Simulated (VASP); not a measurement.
# GaN (Pmm2) in VASP: a series of runs

The runs below take GaN through single point, with PBE.

All numbers are computed with VASP 6.6.1; they aren't measurements. Logs are shortened: lines on timing, memory, paths and dates and some standing lists are left out, and cuts for length are marked.

**1. The cell of the first run**

It takes space group Pmm2 (No. 25, orthorhombic). Conventional cell: a = 3.216 Å, b = 3.216 Å, c = 13.597 Å, α = 90.00°, β = 90.00°, γ = 90.00°. Within 2.6 Å of Ga (site symmetry mm2) lie 4 N at 1.97 Å. Ga (site symmetry mm2) has 4 N at 1.97 Å within 2.6 Å. Within 2.6 Å of Ga (site symmetry mm2) lie 4 N at 1.97 Å. Within 2.6 Å of Ga (site symmetry mm2) lie 2 N at 1.97 Å. N (site symmetry mm2) has 4 Ga at 1.97 Å within 2.6 Å. N (site symmetry mm2) has 4 Ga at 1.97 Å within 2.6 Å. N (site symmetry mm2) has 4 Ga at 1.97 Å within 2.6 Å. Within 2.6 Å of N (site symmetry mm2) lie 2 Ga at 1.97 Å.

**2. Single point, PBE**

File INCAR:

```
PREC     = Accurate       # precision mode
ENCUT    = 520            # plane-wave cutoff, eV
EDIFF    = 1E-6           # SCF threshold, eV
ISMEAR   = 0              # smearing method
SIGMA    = 0.05           # smearing width, eV
LREAL    = F              # projectors in reciprocal space
LASPH    = T              # aspherical terms in the spheres
NELM     = 100            # most SCF steps
ALGO     = Normal         # electronic algorithm
ISIF     = 2              # what is computed and relaxed
LWAVE    = F              # write WAVECAR
LCHARG   = F              # write CHGCAR
GGA      = PE             # functional
NBANDS   = 46             # bands
```

File KPOINTS:

```
regular mesh
0
Gamma
  8 8 3
```

File POSCAR:

```
GaN
1.0
   -2.2742384928     -2.2742384928      0.0000000000
    2.2742384928     -2.2742384928      0.0000000000
    0.0000000000      0.0000000000     13.5969539710
Ga N
4 4
Direct
    0.5000000000      0.5000000000      0.1254456603
    0.0000000000      0.0000000000      0.2927065408
    0.5000000000      0.5000000000      0.4599674213
    0.0000000000      0.0000000000      0.6272283017
    0.5000000000      0.0000000000      0.2090761006
    0.0000000000      0.5000000000      0.3763369810
    0.5000000000      0.0000000000      0.5435978615
    0.0000000000      0.5000000000      0.0418152201
```

Potentials or basis: VASP PAW PBE potentials, release 64 (Ga_d, N).

Command:

```bash
$ cat potpaw_PBE.64/Ga_d/POTCAR potpaw_PBE.64/N/POTCAR > POTCAR
$ mpirun -np 1 vasp_std > vasp.out
```

OUTCAR:

```text
PREC = Accurate
   ENCUT = 520
   EDIFF = 1E-6
   ISMEAR = 0
   LREAL = F
   LASPH = T
   NELM = 100
   ISIF = 2
   GGA = PE

 ion  position               nearest neighbor table
   1  0.500  0.500  0.125-   8 1.97   8 1.97   5 1.97   5 1.97
   2  0.000  0.000  0.293-   5 1.97   5 1.97   6 1.97   6 1.97
   3  0.500  0.500  0.460-   7 1.97   7 1.97   6 1.97   6 1.97
   4  0.000  0.000  0.627-   7 1.97   7 1.97
   5  0.500  0.000  0.209-   2 1.97   2 1.97   1 1.97   1 1.97
   6  0.000  0.500  0.376-   2 1.97   2 1.97   3 1.97   3 1.97
   7  0.500  0.000  0.544-   3 1.97   3 1.97   4 1.97   4 1.97
   8  0.000  0.500  0.042-   1 1.97   1 1.97

  LATTYP: Found a simple tetragonal cell.
 ALAT       =     3.2162589206
 C/A-ratio  =     4.2275682110

  Lattice vectors:

 A1 = (  -2.2742384928,  -2.2742384928,   0.0000000000)
 A2 = (   2.2742384928,  -2.2742384928,   0.0000000000)
 A3 = (   0.0000000000,   0.0000000000,  13.5969539710)

Analysis of symmetry for initial positions (statically):
=====================================================================
 Subroutine PRICEL returns:
 Original cell was already a primitive cell.

 Routine SETGRP: Setting up the symmetry group for a
 simple tetragonal supercell.

 Subroutine GETGRP returns: Found  4 space group operations
 (whereof  4 operations were pure point group operations)
 out of a pool of 16 trial point group operations.

The static configuration has the point symmetry C_2v.

Analysis of symmetry for dynamics (positions and initial velocities):
=====================================================================
 Subroutine PRICEL returns:
 Original cell was already a primitive cell.

 Routine SETGRP: Setting up the symmetry group for a
 simple tetragonal supercell.

 Subroutine GETGRP returns: Found  4 space group operations
 (whereof  4 operations were pure point group operations)
 out of a pool of 16 trial point group operations.

The dynamic configuration has the point symmetry C_2v.

 Subroutine INISYM returns: Found  4 space group operations
 (whereof  4 operations are pure point group operations),
 and found     1 'primitive' translations

----------------------------------------------------------------------------------------

                                     Primitive cell

  volume of cell :     140.6513

  direct lattice vectors                    reciprocal lattice vectors
    -2.274238493 -2.274238493  0.000000000    -0.219853811 -0.219853811  0.000000000
     2.274238493 -2.274238493  0.000000000     0.219853811 -0.219853811  0.000000000
     0.000000000  0.000000000 13.596953971     0.000000000  0.000000000  0.073545884

  length of vectors
     3.216258921  3.216258921 13.596953971     0.310920241  0.310920241  0.073545884

  position of ions in fractional coordinates (direct lattice)
     0.500000000  0.500000000  0.125445660
     0.000000000  0.000000000  0.292706541
     0.500000000  0.500000000  0.459967421
     0.000000000  0.000000000  0.627228302
     0.500000000  0.000000000  0.209076101
     0.000000000  0.500000000  0.376336981
     0.500000000  0.000000000  0.543597861
     0.000000000  0.500000000  0.041815220

  ion indices of the primitive-cell ions
   primitive index   ion index
                 1           1
                 2           2
                 3           3
                 4           4
                 5           5
                 6           6
                 7           7
                 8           8

----------------------------------------------------------------------------------------

 KPOINTS: regular mesh

Automatic generation of k-mesh.
 Grid dimensions read from file:
 generate k-points for:    8    8    3

 Generating k-lattice:

  Cartesian coordinates                     Fractional coordinates (reciprocal lattice)
    -0.027481726 -0.027481726  0.000000000     0.125000000  0.000000000  0.000000000
     0.027481726 -0.027481726  0.000000000     0.000000000  0.125000000  0.000000000
     0.000000000  0.000000000  0.024515295     0.000000000  0.000000000  0.333333333

  Length of vectors
     0.038865030  0.038865030  0.024515295

  Shift w.r.t. Gamma in fractional coordinates (k-lattice)
     0.000000000  0.000000000  0.000000000

 Subroutine IBZKPT returns following result:
 ===========================================

 Found     50 irreducible k-points:

 Following reciprocal coordinates:
            Coordinates               Weight
  0.000000  0.000000  0.000000      1.000000
  0.125000  0.000000  0.000000      2.000000
  0.000000  0.125000  0.000000      2.000000
  0.250000  0.000000  0.000000      2.000000
  0.000000  0.250000  0.000000      2.000000
  0.375000  0.000000  0.000000      2.000000
[... 16 lines left out ...]
  0.500000  0.375000  0.000000      2.000000
 -0.375000  0.500000  0.000000      2.000000
 [... further k-points ...]
   k-points           NKPTS =     50   k-points in BZ     NKDIM =     50   number of bands    NBANDS=     46
   number of dos      NEDOS =    301   number of ions     NIONS =      8
   total plane-waves  NPLWV =  62208
   dimension x,y,z NGX =    24 NGY =   24 NGZ =  108
   dimension x,y,z NGXF=    48 NGYF=   48 NGZF=  216
   ions per type =               4   4
   NGX,Y,Z   is equivalent  to a cutoff of  12.41, 12.41, 13.20 a.u.
   NGXF,Y,Z  is equivalent  to a cutoff of  24.81, 24.81, 26.41 a.u.
 SYSTEM =  unknown system
   PREC   = accura    normal or accurate (medium, high low for compatibility)
   ISTART =      0    job   : 0-new  1-cont  2-samecut
   ICHARG =      2    charge: 1-file 2-atom 10-const
   ISPIN  =      1    spin polarized calculation?
   LNONCOLLINEAR =      F non collinear calculations
   LSORBIT =      F    spin-orbit coupling
   LASPH  =      T    aspherical Exc in radial PAW
   ENCUT  =  520.0 eV  38.22 Ry    6.18 a.u.   5.98  5.98 25.28*2*pi/ulx,y,z
   NELM   =    100;   NELMIN=  2; NELMDL= -5     # of ELM steps
   EDIFF  = 0.1E-05   stopping-criterion for ELM
   LREAL  =      F    real-space projection
   EDIFFG = 0.1E-04   stopping-criterion for IOM
   NSW    =      0    number of steps for IOM
   IBRION =     -1    ionic relax: 0-MD 1-quasi-New 2-CG
   NFREE  =      0    steps in history (QN), initial steepest desc. (CG)
   ISIF   =      2    stress and relaxation
   ISYM   =      2    0-nonsym 1-usesym 2-fastsym
   POTIM  = 0.5000    time-step for ionic-motion
   TEBEG  =    0.0;   TEEND  =   0.0 temperature during run
   PSTRESS=    0.0 pullay stress
   NELECT =      72.0000    total number of electrons
   NUPDOWN=      -1.0000    fix difference up-down
   EMIN   =  10.00;   EMAX   =-10.00  energy-range for DOS
   EFERMI =   0.00;   METHOD = LEGACY
   ISMEAR =     0;   SIGMA  =   0.05  broadening in eV -4-tet -1-fermi 0-gaus
   EFERMI_NEDOS =   21; number of points for ismear=-14 and -15
   IALGO  =     38    algorithm
   IMIX   =      4    mixing-type and parameters
     AMIX     =   0.40;   BMIX     =  1.00
     AMIX_MAG =   1.60;   BMIX_MAG =  1.00
  volume/ion in A,a.u.               =      17.58       118.65
  Fermi-wavevector in a.u.,A,eV,Ry     =   1.309597  2.474780 23.334607  1.715045
  Thomas-Fermi vector in A             =   2.440185
   LORBIT       =      0    0 simple, 1 ext, 2 COOP (PROOUT), +10 PAW based schemes
   GGA     = PE    functional components
   LHFCALC =     F    Hartree Fock is set to
   AEXX    =    0.0000 exact exchange contribution
   IVDW    =     0    specifies the selected vdW correction
   LEPSILON=     F    determine dielectric tensor
   LRPA    =     F    only Hartree local field effects (RPA)
 non-spin polarized calculation
 Gauss-broadening in eV      SIGMA  =   0.05
  energy-cutoff  :      520.00
  volume of cell :      140.65
 maximum number of plane-waves:      3822
   NGX = 11   NGY = 11   NGZ = 51

 number of electron      72.0000021 magnetization

 Free energy of the ion-electron system (eV)
  ---------------------------------------------------
  ext. energy  EPLUGINS =         0.00000000
  ---------------------------------------------------
  free energy    TOTEN  =       -43.22624455 eV

  energy without entropy =      -43.22004381  energy(sigma->0) =      -43.22314418

 E-fermi :   1.6467     XC(G=0):  -8.8525

 val. band max:        1.6378075680   @ k =   0.0000   0.1250   0.0000
 cond. band min:       1.6482302428   @ k =   0.0000   0.0000   0.3333
 fundamental gap:      0.0104226748
 Fermi energy:         1.6466523064

 k-point     1 :       0.0000    0.0000    0.0000
  band No.  band energies     occupation
      1     -14.7832      2.00000
      2     -14.2489      2.00000
      3     -13.7008      2.00000
      4     -12.9070      2.00000
      5     -12.8815      2.00000
      6     -12.8772      2.00000
[... 38 lines left out ...]
     45       9.5413      0.00000
     46      10.0202      0.00000

 k-point     2 :       0.1250    0.0000    0.0000
  band No.  band energies     occupation
      1     -14.7112      2.00000
      2     -14.2148      2.00000
      3     -13.6729      2.00000
      4     -12.9517      2.00000
      5     -12.8743      2.00000
      6     -12.8330      2.00000
[... 38 lines left out ...]
     45       9.5393      0.00000
     46       9.5765      0.00000

 k-point     3 :       0.0000    0.1250    0.0000
  band No.  band energies     occupation
      1     -14.7086      2.00000
      2     -14.2133      2.00000
      3     -13.6724      2.00000
      4     -12.8918      2.00000
      5     -12.8796      2.00000
      6     -12.8761      2.00000
[... 1018 lines left out ...]
     45       9.2422      0.00000
     46       9.5172      0.00000

 k-point    24 :      -0.3750    0.5000    0.0000
  band No.  band energies     occupation
      1     -14.2606      2.00000
      2     -13.9102      2.00000
      3     -13.3855      2.00000
      4     -12.9092      2.00000
      5     -12.8872      2.00000
      6     -12.8842      2.00000
[... 38 lines left out ...]
     45       9.4173      0.00000
     46       9.4246      0.00000

 [... further k-points ...]

------------------------ aborting loop because EDIFF is reached ----------------------------------------

  FORCE on cell =-STRESS in cart. coord.  units (eV):
  Direction    XX          YY          ZZ          XY          YZ          ZX
  --------------------------------------------------------------------------------------
  -------------------------------------------------------------------------------------
  Total       -0.6322440     -0.6322440     -0.1209821      0.5454551      0.0000000      0.0000000
  in kB       -7.2019754     -7.2019754     -1.3781237      6.2133519      0.0000000      0.0000000
  external PRESSURE =      -5.2606915 kB  Pullay stress =       0.0000000 kB

 VOLUME and BASIS-vectors are now :
 -----------------------------------------------------------------------------
  energy-cutoff  :      520.00
  volume of cell :      140.65
      direct lattice vectors                 reciprocal lattice vectors
    -2.274238493 -2.274238493  0.000000000    -0.219853811 -0.219853811  0.000000000
     2.274238493 -2.274238493  0.000000000     0.219853811 -0.219853811  0.000000000
     0.000000000  0.000000000 13.596953971     0.000000000  0.000000000  0.073545884

 POSITION                                       TOTAL-FORCE (eV/Angst)
 -----------------------------------------------------------------------------------
      0.00000     -2.27424      1.70568         0.000000      0.000000     -1.680001
      0.00000      0.00000      3.97992         0.000000      0.000000     -0.606608
      0.00000     -2.27424      6.25416         0.000000      0.000000     -0.596120
      0.00000      0.00000      8.52839         0.000000      0.000000      0.682118
     -1.13712     -1.13712      2.84280         0.000000      0.000000      0.794627
      1.13712     -1.13712      5.11704         0.000000      0.000000      0.469493
     -1.13712     -1.13712      7.39128         0.000000      0.000000     -0.246768
      1.13712     -1.13712      0.56856         0.000000      0.000000      1.183258
 -----------------------------------------------------------------------------------
    total drift:                               -0.000000     -0.000000     -0.003884

  FREE ENERGIE OF THE ION-ELECTRON SYSTEM (eV)
  ---------------------------------------------------
  free  energy   TOTEN  =       -43.2262445545 eV

  energy  without entropy=      -43.2200438092  energy(sigma->0) =      -43.22314418
```

It took 3.8 min on 1 thread of Intel Xeon 6975P-C (Granite Rapids), shared host; peak memory 0.38 GiB.

Results:

```
Free energy   : -43.2262 eV
Pressure      : -0.5 GPa
Largest force : 1.680 eV/Å
```

Forces in eV/Å, atoms in the order of the input:
```
Ga   0.000  0.000 -1.680
Ga   0.000  0.000 -0.607
Ga   0.000  0.000 -0.596
Ga   0.000  0.000  0.682
N    0.000  0.000  0.795
N    0.000  0.000  0.469
N    0.000  0.000 -0.247
N    0.000  0.000  1.183
```

Stress tensor (GPa, compression positive):
```
-0.72  0.62  0.00
 0.62 -0.72  0.00
 0.00  0.00 -0.14
```

Levels at points of the mesh, in eV from the Fermi level:
```csv
k point,band 32,band 33,band 34,band 35,band 36,band 37,band 38,band 39,band 40,band 41
"(0.00, 0.00, 0.00)",-1.33,-1.22,-1.17,-0.11,0.00,0.78,2.09,2.73,3.50,5.43
"(0.50, 0.00, 0.00)",-1.73,-1.66,-1.22,-0.68,-0.36,1.00,3.18,4.63,5.17,5.82
"(0.00, 0.50, 0.00)",-1.78,-1.31,-0.70,-0.13,-0.06,0.54,0.65,4.57,4.85,5.73
"(0.50, 0.50, 0.00)",-3.64,-3.22,-2.48,-0.67,-0.61,0.16,1.26,3.54,4.41,5.80
```

Caveat: forces of over 1 eV/Å act on the atoms, so gaps and moduli don't describe the material at rest.

**3. Single point, PBE**

This run uses another cell than the first one, of 12.41 Å³/atom, 0.706 times its volume.

File INCAR:

```
SYSTEM = GaN
ALGO = Normal
EDIFF = 1E-6
ENCUT = 520
GGA = PE
ISIF = 2
ISMEAR = 0
LASPH = .TRUE.
LCHARG = .FALSE.
LREAL = .FALSE.
LWAVE = .FALSE.
NBANDS = 46
NELM = 80
PREC = Accurate
SIGMA = 0.05
```

File KPOINTS:

```
k-points
0
G
  8 8 3
  0 0 0
```

File POSCAR:

```
GaN
1.0
   -2.2742384928     -2.2742384928      0.0000000000
    2.2742384928     -2.2742384928      0.0000000000
    0.0000000000      0.0000000000      9.5969539710
Ga N
4 4
Direct
    0.5000000000      0.5000000000      0.1777312754
    0.0000000000      0.0000000000      0.4147063093
    0.5000000000      0.5000000000      0.6516813433
    0.0000000000      0.0000000000      0.8886563772
    0.5000000000      0.0000000000      0.2962187924
    0.0000000000      0.5000000000      0.5331938263
    0.5000000000      0.0000000000      0.7701688602
    0.0000000000      0.5000000000      0.0592437585
```

Potentials or basis: VASP PAW PBE potentials, release 64 (Ga_d, N).

Command:

```bash
$ cat potpaw_PBE.64/Ga_d/POTCAR potpaw_PBE.64/N/POTCAR > POTCAR
$ mpirun -np 1 vasp_std > vasp.out
```

Wall time 4.7 min (1 thread of Intel Xeon 8259CL, shared host); peak memory 0.3 GiB.

It converged, with:

```
Free energy   : -47.4907 eV
Pressure      : -5.0 GPa
Largest force : 3.559 eV/Å
```

Forces in eV/Å, atoms in the order of the input:
```
Ga   0.000  0.000 -1.411
Ga   0.000  0.000 -0.495
Ga   0.000  0.000 -0.540
Ga   0.000  0.000  3.559
N    0.000  0.000  0.553
N    0.000  0.000  0.520
N    0.000  0.000  0.481
N    0.000  0.000 -2.666
```

Stress tensor (GPa, compression positive):
```
 -1.71   0.01   0.00
  0.01  -1.71   0.00
  0.00   0.00 -11.49
```

Levels at points of the mesh, in eV from the Fermi level:
```csv
k point,band 32,band 33,band 34,band 35,band 36,band 37,band 38,band 39,band 40,band 41
"(0.00, 0.00, 0.00)",-1.96,-1.80,-1.16,-0.71,-0.17,0.00,2.28,3.14,3.59,5.27
"(0.50, 0.00, 0.00)",-2.16,-2.09,-2.03,-1.70,-0.04,2.47,3.07,4.54,5.16,6.23
"(0.00, 0.50, 0.00)",-2.21,-1.79,-1.77,-1.76,-0.92,2.35,2.75,4.67,4.92,5.98
"(0.50, 0.50, 0.00)",-4.19,-3.65,-3.28,-2.94,-2.80,1.33,2.71,3.72,4.63,5.33
```

Caveat: forces of over 1 eV/Å act on the atoms, so gaps and moduli don't describe the material at rest.

**4. Single point, PBE**

This run uses another cell than the first one, of 19.52 Å³/atom, 1.110 times its volume.

File INCAR:

```
PREC     = Accurate       # precision mode
ENCUT    = 520            # plane-wave cutoff, eV
EDIFF    = 1E-6           # SCF threshold, eV
ISMEAR   = 0              # smearing method
SIGMA    = 0.05           # smearing width, eV
LREAL    = False          # projectors in reciprocal space
LASPH    = True           # aspherical terms in the spheres
NELM     = 80             # most SCF steps
ALGO     = Normal         # electronic algorithm
ISIF     = 2              # what is computed and relaxed
LWAVE    = False          # write WAVECAR
LCHARG   = False          # write CHGCAR
GGA      = PE             # functional
NBANDS   = 46             # bands
```

File KPOINTS:

```
Automatic mesh
0
Gamma
  8 8 3
```

File POSCAR:

```
GaN
1.0
   -2.2742384928     -2.2742384928      0.0000000000
    2.2742384928     -2.2742384928      0.0000000000
    0.0000000000      0.0000000000     15.0969539710
Ga N
4 4
Direct
    0.5000000000      0.5000000000      0.1129816566
    0.0000000000      0.0000000000      0.2636238654
    0.5000000000      0.5000000000      0.4142660743
    0.0000000000      0.0000000000      0.5649082831
    0.5000000000      0.0000000000      0.1883027610
    0.0000000000      0.5000000000      0.3389449699
    0.5000000000      0.0000000000      0.4895871787
    0.0000000000      0.5000000000      0.0376605522
```

Command:

```bash
$ cat potpaw_PBE.64/Ga_d/POTCAR potpaw_PBE.64/N/POTCAR > POTCAR
$ mpirun -np 1 vasp_std > vasp.out
```

Run time: 8.5 min. Hardware: 1 thread of Intel Xeon 8259CL, shared host; peak memory 0.41 GiB.

Results (log left out):

* Free energy: -43.1979 eV
* Pressure: -0.5 GPa
* Largest force: 1.711 eV/Å

Forces in eV/Å, atoms in the order of the input:
```
Ga   0.000  0.000 -1.711
Ga   0.000  0.000 -0.591
Ga   0.000  0.000 -0.580
Ga   0.000  0.000  0.682
N    0.000  0.000  0.783
N    0.000  0.000  0.455
N    0.000  0.000 -0.272
N    0.000  0.000  1.234
```

Stress tensor (GPa, compression positive):
```
-0.67  0.60  0.00
 0.60 -0.67  0.00
 0.00  0.00 -0.08
```

Levels at points of the mesh, in eV from the Fermi level:
```tsv
k point	band 33	band 34	band 35	band 36	band 37	band 38	band 39	band 40
(0.00, 0.00, 0.00)	-1.22	-1.19	-0.08	0.00	0.78	2.03	2.74	3.53
(0.50, 0.00, 0.00)	-1.66	-1.22	-0.70	-0.34	1.00	3.17	4.63	5.13
(0.00, 0.50, 0.00)	-1.31	-0.69	-0.13	-0.06	0.53	0.65	4.57	4.83
(0.50, 0.50, 0.00)	-3.22	-2.48	-0.67	-0.60	0.17	1.25	3.54	4.40
```

Caveat: forces of over 1 eV/Å act on the atoms, so gaps and moduli don't describe the material at rest.

[end of part 1 of 2]
